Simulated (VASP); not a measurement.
# WS2 (P6_3/mmc) in VASP: further runs, part 2 of 3

VASP 6.6.1. The steps go on from the part before.

### 3 Relaxation of cell and atoms, PBE, target pressure 60 GPa, at which the enthalpy is minimised

This run uses another cell than the first one, of 13.17 Å³/atom.

INCAR

```
PREC = Accurate ; ENCUT = 600
EDIFF = 1E-6 ; ISMEAR = 0
SIGMA = 0.1 ; LREAL = F
LASPH = T ; NELM = 100
ALGO = Normal ; ISIF = 3
LWAVE = F ; LCHARG = F
GGA = PE ; IBRION = 2
NSW = 70 ; EDIFFG = -0.008
PSTRESS = 600.0
```

KPOINTS

```
Automatic mesh
0
Gamma
  12 12 4
```

POSCAR

```
WS2
1.0
    2.9270744220      0.0000000000      0.0000000000
   -1.4635372110      2.5349208082      0.0000000000
    0.0000000000      0.0000000000     10.6486914194
W S
2 4
Direct
    0.3333333333      0.6666666667      0.2500000000
    0.6666666667      0.3333333333      0.7500000000
    0.3333333333      0.6666666667      0.6047086461
    0.6666666667      0.3333333333      0.1047086461
    0.3333333333      0.6666666667      0.8952913539
    0.6666666667      0.3333333333      0.3952913539
```

Potentials or basis: VASP PAW PBE potentials, release 64 (W_sv, S).

Command:

```
$ cat potpaw_PBE.64/W_sv/POTCAR potpaw_PBE.64/S/POTCAR > POTCAR
$ mpirun -np 1 vasp_std > vasp.out
```

OUTCAR:

```text
PREC = Accurate
   ENCUT = 600
   EDIFF = 1E-6
   ISMEAR = 0
   LREAL = F
   LASPH = T
   NELM = 100
   ISIF = 3
   GGA = PE
   IBRION = 2
   NSW = 70
   EDIFFG = -0.008
   PSTRESS = 600.0

 ion  position               nearest neighbor table
   1  0.333  0.667  0.250-   4 2.29   6 2.29   4 2.29   6 2.29   4 2.29   6 2.29
   2  0.667  0.333  0.750-   3 2.29   5 2.29   3 2.29   5 2.29   3 2.29   5 2.29
   3  0.333  0.667  0.605-   2 2.29   2 2.29   2 2.29
   4  0.667  0.333  0.105-   1 2.29   1 2.29   1 2.29
   5  0.333  0.667  0.895-   2 2.29   2 2.29   2 2.29
   6  0.667  0.333  0.395-   1 2.29   1 2.29   1 2.29

  LATTYP: Found a hexagonal cell.
 ALAT       =     2.9270744220
 C/A-ratio  =     3.6379981798

  Lattice vectors:

 A1 = (   2.9270744220,   0.0000000000,   0.0000000000)
 A2 = (  -1.4635372110,   2.5349208082,   0.0000000000)
 A3 = (   0.0000000000,   0.0000000000,  10.6486914194)

Analysis of symmetry for initial positions (statically):
=====================================================================
 Subroutine PRICEL returns:
 Original cell was already a primitive cell.

 Routine SETGRP: Setting up the symmetry group for a
 hexagonal supercell.

 Subroutine GETGRP returns: Found 24 space group operations
 (whereof 12 operations were pure point group operations)
 out of a pool of 24 trial point group operations.

The static configuration has the point symmetry D_3d.
 The point group associated with its full space group is D_6h.

Analysis of symmetry for dynamics (positions and initial velocities):
=====================================================================
 Subroutine PRICEL returns:
 Original cell was already a primitive cell.

 Routine SETGRP: Setting up the symmetry group for a
 hexagonal supercell.

 Subroutine GETGRP returns: Found 24 space group operations
 (whereof 12 operations were pure point group operations)
 out of a pool of 24 trial point group operations.

The dynamic configuration has the point symmetry D_3d.
 The point group associated with its full space group is D_6h.

 Subroutine INISYM returns: Found 24 space group operations
 (whereof 12 operations are pure point group operations),
 and found     1 'primitive' translations

----------------------------------------------------------------------------------------

                                     Primitive cell

  volume of cell :      79.0122

  direct lattice vectors                    reciprocal lattice vectors
     2.927074422  0.000000000  0.000000000     0.341638051  0.197244821  0.000000000
    -1.463537211  2.534920808  0.000000000     0.000000000  0.394489641  0.000000000
     0.000000000  0.000000000 10.648691419     0.000000000  0.000000000  0.093908252

  length of vectors
     2.927074422  2.927074422 10.648691419     0.394489641  0.394489641  0.093908252

  position of ions in fractional coordinates (direct lattice)
     0.333333333  0.666666667  0.250000000
     0.666666667  0.333333333  0.750000000
     0.333333333  0.666666667  0.604708646
     0.666666667  0.333333333  0.104708646
     0.333333333  0.666666667  0.895291354
[... 32 lines left out ...]
 Subroutine IBZKPT returns following result:
 ===========================================

 Found     57 irreducible k-points:

 Following reciprocal coordinates:
            Coordinates               Weight
  0.000000  0.000000  0.000000      1.000000
  0.083333  0.000000  0.000000      6.000000
  0.166667  0.000000  0.000000      6.000000
  0.250000  0.000000  0.000000      6.000000
  0.333333  0.000000  0.000000      6.000000
  0.416667  0.000000  0.000000      6.000000
[... 16 lines left out ...]
  0.250000  0.000000  0.250000     12.000000
  0.333333  0.000000  0.250000     12.000000
 [... further k-points ...]
   k-points           NKPTS =     57   k-points in BZ     NKDIM =     57   number of bands    NBANDS=     31
   number of dos      NEDOS =    301   number of ions     NIONS =      6
   total plane-waves  NPLWV =  51840
   dimension x,y,z NGX =    24 NGY =   24 NGZ =   90
   dimension x,y,z NGXF=    48 NGYF=   48 NGZF=  180
   ions per type =               2   4
   NGX,Y,Z   is equivalent  to a cutoff of  13.63, 13.63, 14.05 a.u.
   NGXF,Y,Z  is equivalent  to a cutoff of  27.26, 27.26, 28.10 a.u.
 SYSTEM =  unknown system
   PREC   = accura    normal or accurate (medium, high low for compatibility)
   ISTART =      0    job   : 0-new  1-cont  2-samecut
   ICHARG =      2    charge: 1-file 2-atom 10-const
   ISPIN  =      1    spin polarized calculation?
   LNONCOLLINEAR =      F non collinear calculations
   LSORBIT =      F    spin-orbit coupling
   LASPH  =      T    aspherical Exc in radial PAW
   ENCUT  =  600.0 eV  44.10 Ry    6.64 a.u.   5.85  5.85 21.27*2*pi/ulx,y,z
   NELM   =    100;   NELMIN=  2; NELMDL= -5     # of ELM steps
   EDIFF  = 0.1E-05   stopping-criterion for ELM
   LREAL  =      F    real-space projection
   EDIFFG = -.8E-02   stopping-criterion for IOM
   NSW    =     70    number of steps for IOM
   IBRION =      2    ionic relax: 0-MD 1-quasi-New 2-CG
   NFREE  =      1    steps in history (QN), initial steepest desc. (CG)
   ISIF   =      3    stress and relaxation
   ISYM   =      2    0-nonsym 1-usesym 2-fastsym
   POTIM  = 0.5000    time-step for ionic-motion
   TEBEG  =    0.0;   TEEND  =   0.0 temperature during run
   PSTRESS=  600.0 pullay stress
   NELECT =      52.0000    total number of electrons
   NUPDOWN=      -1.0000    fix difference up-down
   EMIN   =  10.00;   EMAX   =-10.00  energy-range for DOS
   EFERMI =   0.00;   METHOD = LEGACY
   ISMEAR =     0;   SIGMA  =   0.10  broadening in eV -4-tet -1-fermi 0-gaus
   EFERMI_NEDOS =   21; number of points for ismear=-14 and -15
   IALGO  =     38    algorithm
   IMIX   =      4    mixing-type and parameters
     AMIX     =   0.40;   BMIX     =  1.00
     AMIX_MAG =   1.60;   BMIX_MAG =  1.00
  volume/ion in A,a.u.               =      13.17        88.87
  Fermi-wavevector in a.u.,A,eV,Ry     =   1.424004  2.690977 27.589714  2.027787
  Thomas-Fermi vector in A             =   2.544541
   LORBIT       =      0    0 simple, 1 ext, 2 COOP (PROOUT), +10 PAW based schemes
   GGA     = PE    functional components
   LHFCALC =     F    Hartree Fock is set to
   AEXX    =    0.0000 exact exchange contribution
   IVDW    =     0    specifies the selected vdW correction
   LEPSILON=     F    determine dielectric tensor
   LRPA    =     F    only Hartree local field effects (RPA)
 conjugate gradient relaxation of ions
 non-spin polarized calculation
 Gauss-broadening in eV      SIGMA  =   0.10
  energy-cutoff  :      600.00
  volume of cell :       79.01
 maximum number of plane-waves:      2658
 NGX is ok and might be reduce to    24
   NGX = 11   NGY = 11   NGZ = 43

--------------------------------------- Ionic step        1  -------------------------------------------

 number of electron      52.0000000 magnetization

 Free energy of the ion-electron system (eV)
  ---------------------------------------------------
  ext. energy  EPLUGINS =         0.00000000
  ---------------------------------------------------
  free energy    TOTEN  =       -43.71626402 eV

  energy without entropy =      -43.71546499  energy(sigma->0) =      -43.71586450

------------------------ aborting loop because EDIFF is reached ----------------------------------------

  FORCE on cell =-STRESS in cart. coord.  units (eV):
  Direction    XX          YY          ZZ          XY          YZ          ZX
  --------------------------------------------------------------------------------------
  -------------------------------------------------------------------------------------
  Total       27.7644056     27.7644056     29.9922961     -0.0000000      0.0000000      0.0000000
  in kB      562.9950285    562.9950285    608.1712610     -0.0000000      0.0000000      0.0000000
  external PRESSURE =     -21.9462273 kB  Pullay stress =     600.0000000 kB
[... 239 lines left out ...]
--------------------------------------- Ionic step        7  -------------------------------------------

 number of electron      52.0000000 magnetization

 Free energy of the ion-electron system (eV)
  ---------------------------------------------------
  ext. energy  EPLUGINS =         0.00000000
  ---------------------------------------------------
  free energy    TOTEN  =       -42.90481275 eV

  energy without entropy =      -42.90361244  energy(sigma->0) =      -42.90421259

 E-fermi :  12.6931     XC(G=0): -13.0006

 val. band max:       12.6395671548   @ k =   0.1667   0.1667   0.0000
 cond. band min:      12.7752044253   @ k =   0.3333   0.2500   0.0000
 fundamental gap:      0.1356372705
 Fermi energy:        12.6930595899

 k-point     1 :       0.0000    0.0000    0.0000
  band No.  band energies     occupation
      1     -61.7974      2.00000
      2     -61.7974      2.00000
      3     -26.3533      2.00000
      4     -26.3514      2.00000
      5     -25.7769      2.00000
      6     -25.7769      2.00000
[... 805 lines left out ...]
     30      15.0985      0.00000
     31      15.8632      0.00000

 [... further k-points ...]
[... 5 lines left out ...]
  --------------------------------------------------------------------------------------
  -------------------------------------------------------------------------------------
  Total       28.5324819     28.5324819     28.5428703      0.0000000      0.0000000      0.0000000
  in kB      600.4348931    600.4348930    600.6535068      0.0000000      0.0000000      0.0000000
  external PRESSURE =       0.5077643 kB  Pullay stress =     600.0000000 kB
[... 25 lines left out ...]
  energy  without entropy=      -42.9036124362  energy(sigma->0) =      -42.90421259

  enthalpy is  TOTEN    =       -14.3929968405 eV   P V=       28.5118159049

 reached required accuracy - stopping structural energy minimisation
```

OSZICAR:

```text
N       E                     dE             d eps       ncg     rms          rms(c)
DAV:   1     0.588022137087E+03    0.58802E+03   -0.31790E+04  3614   0.197E+03
[... 72 lines left out ...]
       N       E                     dE             d eps       ncg     rms          rms(c)
DAV:   1    -0.429089565432E+02    0.12330E-01   -0.22638E-01  3669   0.337E+00    0.582E-01
DAV:   2    -0.429058260510E+02    0.31305E-02   -0.23796E-02  4147   0.911E-01    0.360E-01
DAV:   3    -0.429051309455E+02    0.69511E-03   -0.14733E-03  4129   0.274E-01    0.128E-01
DAV:   4    -0.429048231623E+02    0.30778E-03   -0.90420E-04  4378   0.183E-01    0.781E-02
DAV:   5    -0.429048175368E+02    0.56255E-05   -0.57820E-05  4205   0.532E-02    0.463E-02
DAV:   6    -0.429048121958E+02    0.53409E-05   -0.18161E-05  4151   0.265E-02    0.741E-03
DAV:   7    -0.429048127454E+02   -0.54957E-06   -0.26036E-06  3159   0.971E-03
   7 F= -.14392997E+02 E0= -.14392397E+02  d E =-.101998E-01
```

Wall time 12 min (1 thread of Intel Xeon Platinum 8259CL at 2.50GHz (Skylake/Cascade Lake), shared host); peak memory 0.32 GiB.

Results:

```yaml
Free_energy: -42.9048 eV
Relaxed_volume: 12.69 Å³/atom
Relaxed_cell: a = 2.893 Å, b = 2.893 Å, c = 10.502 Å, α = 90.00°, β = 90.00°, γ = 120.00°
Space_group_after_relaxing_to_0.1_Å: P6_3/mmc (No. 194)
Energy_change_on_relaxing_the_run_minimises_the_enthalpy: +135.2 meV/atom
Ionic_steps: 7
Pressure_after_relaxing: 60.1 GPa
Largest_force_after_relaxing: 0.007 eV/Å
Band_gap_on_the_k_mesh: zero (bands 26 and 27 overlap by 0.82 eV)
```

Forces in eV/Å, atoms in the order of the input:
```
W    0.000  0.000  0.000
W    0.000  0.000  0.000
S    0.000  0.000 -0.007
S    0.000  0.000 -0.007
S    0.000  0.000  0.007
S    0.000  0.000  0.007
```

The path:
| step | energy change (eV) | largest force (eV/Å) | pressure (GPa) | volume (Å³) |
| --- | --- | --- | --- | --- |
| 1 | 0.0000 | 1.6386 | 57.81 | 79.01 |
| 2 | 0.5543 | 0.4815 | 54.16 | 76.96 |
| 3 | 0.3895 | 0.0853 | 54.73 | 77.36 |
| 4 | 2.5391 | 0.7423 | 81.56 | 72.16 |
| 5 | 0.8697 | 0.1294 | 61.16 | 76.01 |
| 6 | 0.7950 | 0.0444 | 59.64 | 76.18 |
| 7 | 0.8115 | 0.0068 | 60.05 | 76.13 |

Final structure:
```cif
data_structure
_symmetry_space_group_name_H-M 'P 1'
_symmetry_Int_Tables_number 1
_cell_length_a 2.8933
_cell_length_b 2.8933
_cell_length_c 10.5016
_cell_angle_alpha 90.000
_cell_angle_beta 90.000
_cell_angle_gamma 120.000
_cell_volume 76.13
loop_
_atom_site_label
_atom_site_type_symbol
_atom_site_fract_x
_atom_site_fract_y
_atom_site_fract_z
_atom_site_occupancy
W1 W 0.33333 0.66667 0.25000 1
W2 W 0.66667 0.33333 0.75000 1
S1 S 0.33333 0.66667 0.59765 1
S2 S 0.66667 0.33333 0.09765 1
S3 S 0.33333 0.66667 0.90235 1
S4 S 0.66667 0.33333 0.40235 1
```

Levels at points of the mesh, in eV from the Fermi level:
| k point | band 24 | band 25 | band 26 | band 27 | band 28 | band 29 |
| --- | --- | --- | --- | --- | --- | --- |
| (0.00, 0.00, 0.00) | -1.84 | 0.11 | 0.58 | 1.76 | 1.76 | 2.52 |
| (0.50, 0.00, 0.00) | -2.61 | -2.09 | -1.10 | 2.09 | 2.84 | 3.18 |
| (0.00, 0.00, 0.50) | -2.09 | 0.44 | 0.44 | 2.17 | 2.17 | 2.17 |
| (0.50, 0.00, 0.50) | -2.27 | -1.94 | -1.94 | 2.97 | 2.97 | 3.33 |

Caveat: the cell is relaxed towards a set pressure, so the run minimises the enthalpy, not the energy; spin-orbit coupling is left out, which moves the levels of the heavy elements.

[end of part 2 of 3]

The gap in the log of VASP goes by the Fermi energy; the results here count the filled bands.